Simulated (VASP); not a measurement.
# Al2Cu3 (R-3m) in VASP: notebook, part 2 of 2

VASP 6.6.1. The steps go on from the part before.

## Step 3: Single point, PBE

Input file INCAR:

```
SYSTEM = Al2Cu3
ALGO = Fast
EDIFF = 1E-6
ENCUT = 520
GGA = PE
ISIF = 2
ISMEAR = 0
LASPH = .True.
LCHARG = .False.
LREAL = .False.
LWAVE = .False.
NBANDS = 28
NELM = 60
PREC = Accurate
SIGMA = 0.1
```

Input file KPOINTS:

```
k-points
0
Gamma
  12 12 12
  0 0 0
```

Input file POSCAR:

```
Al2Cu3
1.0
    2.0839598131      1.2031747758      4.3319788954
   -2.0839598131      1.2031747758      4.3319788954
    0.0000000000     -2.4063495015      4.3319789093
Al Cu
2 3
Direct
    0.8969960000      0.8969960000      0.8969960000
    0.1030040000      0.1030040000      0.1030040000
    0.3014440000      0.3014440000      0.3014440000
    0.6985560000      0.6985560000      0.6985560000
    0.5000000000      0.5000000000      0.5000000000
```

Potentials or basis: VASP PAW PBE potentials, release 64 (Al, Cu).

Started as:

```
$ cat potpaw_PBE.64/Al/POTCAR potpaw_PBE.64/Cu/POTCAR > POTCAR
$ mpirun -np 1 vasp_std > vasp.out
```

OUTCAR:

```text
SYSTEM = Al2Cu3
   EDIFF = 1E-6
   ENCUT = 520
   GGA = PE
   ISIF = 2
   ISMEAR = 0
   LASPH = .True.
   LREAL = .False.
   NELM = 60
   PREC = Accurate

 ion  position               nearest neighbor table
   1  0.897  0.897  0.897-   5 2.54   5 2.54   5 2.54   3 2.58   3 2.58   3 2.58   4 2.58   2 2.68
                             2 2.92   2 2.92   2 2.92   4 2.98   4 2.98   4 2.98
   2  0.103  0.103  0.103-   5 2.54   5 2.54   5 2.54   4 2.58   4 2.58   4 2.58   3 2.58   1 2.68
                             1 2.92   1 2.92   1 2.92   3 2.98   3 2.98   3 2.98
   3  0.301  0.301  0.301-   4 2.55   4 2.55   4 2.55   1 2.58   1 2.58   1 2.58   2 2.58   5 2.58
                             2 2.98   2 2.98   2 2.98
   4  0.699  0.699  0.699-   3 2.55   3 2.55   3 2.55   2 2.58   2 2.58   2 2.58   1 2.58   5 2.58
                             1 2.98   1 2.98   1 2.98
   5  0.500  0.500  0.500-   2 2.54   2 2.54   1 2.54   1 2.54   2 2.54   1 2.54   4 2.58   3 2.58

  LATTYP: Found a trigonal (rhomboedric) cell.
 ALAT       =     4.9554575161
 COS(alpha) =     0.6462950311

  Lattice vectors:

 A1 = (   2.0839598131,   1.2031747758,   4.3319788954)
 A2 = (  -2.0839598131,   1.2031747758,   4.3319788954)
 A3 = (   0.0000000000,  -2.4063495015,   4.3319789093)

Analysis of symmetry for initial positions (statically):
=====================================================================
 Subroutine PRICEL returns:
 Original cell was already a primitive cell.

 Routine SETGRP: Setting up the symmetry group for a
 trigonal (rhombohedral) supercell.

 Subroutine GETGRP returns: Found 12 space group operations
 (whereof 12 operations were pure point group operations)
 out of a pool of 12 trial point group operations.

The static configuration has the point symmetry D_3d.

Analysis of symmetry for dynamics (positions and initial velocities):
=====================================================================
 Subroutine PRICEL returns:
 Original cell was already a primitive cell.

 Routine SETGRP: Setting up the symmetry group for a
 trigonal (rhombohedral) supercell.

 Subroutine GETGRP returns: Found 12 space group operations
 (whereof 12 operations were pure point group operations)
 out of a pool of 12 trial point group operations.

The dynamic configuration has the point symmetry D_3d.

 Subroutine INISYM returns: Found 12 space group operations
 (whereof 12 operations are pure point group operations),
 and found     1 'primitive' translations

----------------------------------------------------------------------------------------

                                     Primitive cell

  volume of cell :      65.1712

  direct lattice vectors                    reciprocal lattice vectors
     2.083959813  1.203174776  4.331978895     0.239927851  0.138522410  0.076947127
    -2.083959813  1.203174776  4.331978895    -0.239927851  0.138522410  0.076947127
     0.000000000 -2.406349501  4.331978909     0.000000000 -0.277044819  0.076947129

  length of vectors
     4.955457516  4.955457516  4.955457516     0.287532072  0.287532072  0.287532072

  position of ions in fractional coordinates (direct lattice)
     0.896996000  0.896996000  0.896996000
     0.103004000  0.103004000  0.103004000
     0.301444000  0.301444000  0.301444000
     0.698556000  0.698556000  0.698556000
[... 33 lines left out ...]

 Found    189 irreducible k-points:

 Following reciprocal coordinates:
            Coordinates               Weight
  0.000000  0.000000  0.000000      1.000000
  0.083333 -0.000000  0.000000      6.000000
  0.166667  0.000000 -0.000000      6.000000
  0.250000  0.000000 -0.000000      6.000000
  0.333333  0.000000  0.000000      6.000000
  0.416667  0.000000 -0.000000      6.000000
[... 16 lines left out ...]
  0.500000  0.166667 -0.000000     12.000000
 -0.416667  0.166667  0.000000     12.000000
 [... further k-points ...]
   k-points           NKPTS =    189   k-points in BZ     NKDIM =    189   number of bands    NBANDS=     28
   number of dos      NEDOS =    301   number of ions     NIONS =      5
   total plane-waves  NPLWV =  64000
   dimension x,y,z NGX =    40 NGY =   40 NGZ =   40
   dimension x,y,z NGXF=    80 NGYF=   80 NGZF=   80
   ions per type =               2   3
   NGX,Y,Z   is equivalent  to a cutoff of  13.42, 13.42, 13.42 a.u.
   NGXF,Y,Z  is equivalent  to a cutoff of  26.84, 26.84, 26.84 a.u.
 SYSTEM =  Al2Cu3
   PREC   = accura    normal or accurate (medium, high low for compatibility)
   ISTART =      0    job   : 0-new  1-cont  2-samecut
   ICHARG =      2    charge: 1-file 2-atom 10-const
   ISPIN  =      1    spin polarized calculation?
   LNONCOLLINEAR =      F non collinear calculations
   LSORBIT =      F    spin-orbit coupling
   LASPH  =      T    aspherical Exc in radial PAW
   ENCUT  =  520.0 eV  38.22 Ry    6.18 a.u.   9.21  9.21  9.21*2*pi/ulx,y,z
   NELM   =     60;   NELMIN=  2; NELMDL= -5     # of ELM steps
   EDIFF  = 0.1E-05   stopping-criterion for ELM
   LREAL  =      F    real-space projection
   EDIFFG = 0.1E-04   stopping-criterion for IOM
   NSW    =      0    number of steps for IOM
   IBRION =     -1    ionic relax: 0-MD 1-quasi-New 2-CG
   NFREE  =      0    steps in history (QN), initial steepest desc. (CG)
   ISIF   =      2    stress and relaxation
   ISYM   =      2    0-nonsym 1-usesym 2-fastsym
   POTIM  = 0.5000    time-step for ionic-motion
   TEBEG  =    0.0;   TEEND  =   0.0 temperature during run
   PSTRESS=    0.0 pullay stress
   NELECT =      39.0000    total number of electrons
   NUPDOWN=      -1.0000    fix difference up-down
   EMIN   =  10.00;   EMAX   =-10.00  energy-range for DOS
   EFERMI =   0.00;   METHOD = LEGACY
   ISMEAR =     0;   SIGMA  =   0.10  broadening in eV -4-tet -1-fermi 0-gaus
   EFERMI_NEDOS =   21; number of points for ismear=-14 and -15
   IALGO  =     68    algorithm
   IMIX   =      4    mixing-type and parameters
     AMIX     =   0.40;   BMIX     =  1.00
     AMIX_MAG =   1.60;   BMIX_MAG =  1.00
  volume/ion in A,a.u.               =      13.03        87.96
  Fermi-wavevector in a.u.,A,eV,Ry     =   1.379572  2.607014 25.894879  1.903220
  Thomas-Fermi vector in A             =   2.504529
   LORBIT       =      0    0 simple, 1 ext, 2 COOP (PROOUT), +10 PAW based schemes
   GGA     = PE    functional components
   LHFCALC =     F    Hartree Fock is set to
   AEXX    =    0.0000 exact exchange contribution
   IVDW    =     0    specifies the selected vdW correction
   LEPSILON=     F    determine dielectric tensor
   LRPA    =     F    only Hartree local field effects (RPA)
 non-spin polarized calculation
 RMM-DIIS sequential band-by-band and
 Gauss-broadening in eV      SIGMA  =   0.10
  energy-cutoff  :      520.00
  volume of cell :       65.17
 maximum number of plane-waves:      1774
 NGX is ok and might be reduce to    40

 number of electron      38.9999992 magnetization

 Free energy of the ion-electron system (eV)
  ---------------------------------------------------
  ext. energy  EPLUGINS =         0.00000000
  ---------------------------------------------------
  free energy    TOTEN  =       -19.52921954 eV

  energy without entropy =      -19.52506599  energy(sigma->0) =      -19.52714276

 E-fermi :   8.7865     XC(G=0): -11.7555

 val. band max:        8.7609452915   @ k =  -0.2500   0.5000   0.2500
 cond. band min:       8.7881583786   @ k =  -0.0833   0.0833   0.0833
 fundamental gap:      0.0272130871
 Fermi energy:         8.7865290734

 k-point     1 :       0.0000    0.0000    0.0000
  band No.  band energies     occupation
      1      -2.3172      2.00000
      2       3.4050      2.00000
      3       3.8778      2.00000
      4       3.8778      2.00000
      5       4.2401      2.00000
      6       4.2401      2.00000
[... 733 lines left out ...]
     27      16.3499      0.00000
     28      19.1884      0.00000

 [... further k-points ...]
[... 5 lines left out ...]
  --------------------------------------------------------------------------------------
  -------------------------------------------------------------------------------------
  Total        0.0899830      0.0899830      0.0796798      0.0000000     -0.0000000     -0.0000000
  in kB        2.2121547      2.2121547      1.9588585      0.0000000     -0.0000000     -0.0000000
  external PRESSURE =       2.1277226 kB  Pullay stress =       0.0000000 kB

 VOLUME and BASIS-vectors are now :
 -----------------------------------------------------------------------------
  energy-cutoff  :      520.00
  volume of cell :       65.17
      direct lattice vectors                 reciprocal lattice vectors
     2.083959813  1.203174776  4.331978895     0.239927851  0.138522410  0.076947127
    -2.083959813  1.203174776  4.331978895    -0.239927851  0.138522410  0.076947127
     0.000000000 -2.406349501  4.331978909     0.000000000 -0.277044819  0.076947129

 POSITION                                       TOTAL-FORCE (eV/Angst)
 -----------------------------------------------------------------------------------
      0.00000      0.00000     11.65730         0.000000      0.000000      0.003422
      0.00000      0.00000      1.33863         0.000000     -0.000000     -0.003422
      0.00000      0.00000      3.91755         0.000000      0.000000      0.004291
      0.00000      0.00000      9.07839         0.000000     -0.000000     -0.004291
      0.00000      0.00000      6.49797         0.000000     -0.000000      0.000000
 -----------------------------------------------------------------------------------
    total drift:                                0.000000     -0.000000      0.000000

  FREE ENERGIE OF THE ION-ELECTRON SYSTEM (eV)
  ---------------------------------------------------
  free  energy   TOTEN  =       -19.5292195393 eV

  energy  without entropy=      -19.5250659872  energy(sigma->0) =      -19.52714276
```

Run time: 14 min. Hardware: 1 thread of Intel Xeon Platinum 8488C (Sapphire Rapids), shared host; peak memory 0.44 GiB.

Results:

* Free energy: -19.5292 eV
* Pressure: 0.2 GPa
* Largest force: 0.004 eV/Å
* Band gap on the k mesh: zero (an odd number of electrons rules out a gap without spin polarisation)

Forces on the atoms (eV/Å):
```
Al   0.000  0.000  0.003
Al   0.000  0.000 -0.003
Cu   0.000  0.000  0.004
Cu   0.000  0.000 -0.004
Cu   0.000  0.000  0.000
```

Levels at points of the mesh, in eV from the Fermi level:
```tsv
k point	band 17	band 18	band 19	band 20	band 21	band 22	band 23	band 24
(0.00, 0.00, 0.00)	-2.29	-0.71	1.66	1.66	1.85	1.85	2.96	3.00
(0.50, 0.00, 0.00)	-3.08	-2.92	-0.05	0.16	0.32	1.04	1.96	3.54
(0.50, 0.50, 0.00)	-2.99	-2.97	-2.55	-2.07	0.49	5.08	5.70	5.71
(0.50, 0.50, 0.50)	-2.95	0.90	0.90	1.64	1.69	1.69	4.24	4.70
```

## Step 4: Single point, PBE

Input file INCAR:

```
SYSTEM = Al2Cu3
PREC = Accurate
ENCUT = 520
EDIFF = 1E-7
ISMEAR = 0
SIGMA = 0.2
LREAL = .FALSE.
LASPH = .TRUE.
NELM = 100
ALGO = Fast
ISIF = 2
LWAVE = .FALSE.
LCHARG = .TRUE.
GGA = PE
LELF = .TRUE.
LVHAR = .TRUE.
NBANDS = 50
```

Input file KPOINTS:

```
regular mesh
0
G
  6 6 4
  0 0 0
```

Input file POSCAR:

```
Al2Cu3
1.0
   -2.0839598131      3.6095242773     -0.0000000139
    2.0839598131     -1.2031747758     -4.3319788954
   -6.2518794394     -3.6095242773      0.0000000139
Al Cu
4 6
Direct
    0.6545060000      0.3090120000      0.5515020000
    0.1545060000      0.3090120000      0.0515020000
    0.8454940000      0.6909880000      0.9484980000
    0.3454940000      0.6909880000      0.4484980000
    0.5478340000      0.0956680000      0.8492780000
    0.0478340000      0.0956680000      0.3492780000
    0.9521660000      0.9043320000      0.6507220000
    0.4521660000      0.9043320000      0.1507220000
    0.2500000000      0.5000000000      0.7500000000
    0.7500000000      0.5000000000      0.2500000000
```

Started as:

```
$ cat potpaw_PBE.64/Al/POTCAR potpaw_PBE.64/Cu/POTCAR > POTCAR
$ mpirun -np 1 vasp_std > vasp.out
```

Run time: 9.4 min. Hardware: 1 thread of Intel Xeon Platinum 8488C (Sapphire Rapids), shared host; peak memory 0.38 GiB.

Results (log left out):

```yaml
Free_energy: -39.0809 eV
Pressure: 0.2 GPa
Largest_force: 0.013 eV/Å
Band_gap_on_the_k_mesh: zero (bands 39 and 40 overlap by 2.58 eV)
```

Forces in eV/Å, atoms in the order of the input:
```
Al  -0.005 -0.003  0.012
Al  -0.005 -0.003  0.012
Al   0.005  0.003 -0.012
Al   0.005  0.003 -0.012
Cu   0.001  0.000  0.005
Cu   0.001  0.000  0.005
Cu  -0.001  0.000 -0.005
Cu  -0.001  0.000 -0.005
Cu   0.000  0.000  0.000
Cu   0.000  0.000  0.000
```

Stress tensor (GPa, compression positive):
```
0.43 0.25 0.07
0.25 0.14 0.04
0.07 0.04 0.06
```

Levels at points of the mesh, in eV from the Fermi level:
```
           k point  band 35  band 36  band 37  band 38  band 39  band 40  band 41  band 42  band 43  band 44
(0.00, 0.00, 0.00)    -2.32    -0.74    -0.08     0.13     0.29     1.01     1.63     1.64     1.82     1.82
(0.50, 0.00, 0.00)    -2.66    -2.66    -2.28    -2.28    -1.66    -1.66     1.94     1.94     3.58     3.58
(0.00, 0.50, 0.00)    -2.99    -2.58    -2.10     0.46     0.87     0.87     1.61     1.66     1.66     4.21
(0.00, 0.00, 0.50)    -2.00    -2.00     0.00     0.00     0.03     0.03     1.35     1.35     1.59     1.59
(0.50, 0.00, 0.50)    -3.00    -2.95    -2.58    -2.10    -0.08     0.14     0.29     0.46     1.01     1.93
(0.00, 0.50, 0.50)    -2.03    -2.03    -1.41    -1.41     0.68     0.68     0.78     0.78     4.53     4.54
```

## Step 5: Overview

| cell | k mesh | smearing | gap on the mesh (eV) | pressure (GPa) | largest force (eV/Å) |
| --- | --- | --- | --- | --- | --- |
| a = 4.955 Å, angles 49.7°, 5 atoms, atomic positions A | 6 × 6 × 6 | gaussian 0.1 eV | none | 0.4 | 0.01 |
| a = 4.955 Å, angles 49.7°, 5 atoms, atomic positions A | 12 × 12 × 12 | gaussian 0.1 eV | none | 0.2 | - |
| a = 4.168, b = 4.955, c = 7.219 Å, angles 104.1, 90.0, 114.9°, 10 atoms, atomic positions B | 6 × 6 × 4 | gaussian 0.2 eV | none | 0.2 | 0.01 |

Alike in all rows: task single point; level PBE; potentials or basis VASP PAW PBE potentials, release 64 (Al, Cu); no spin polarisation; cutoff (eV) 520.

Absolute energies hang on the potentials; compare differences alone.

The gap in the log of VASP goes by the Fermi energy; the results here count the filled bands.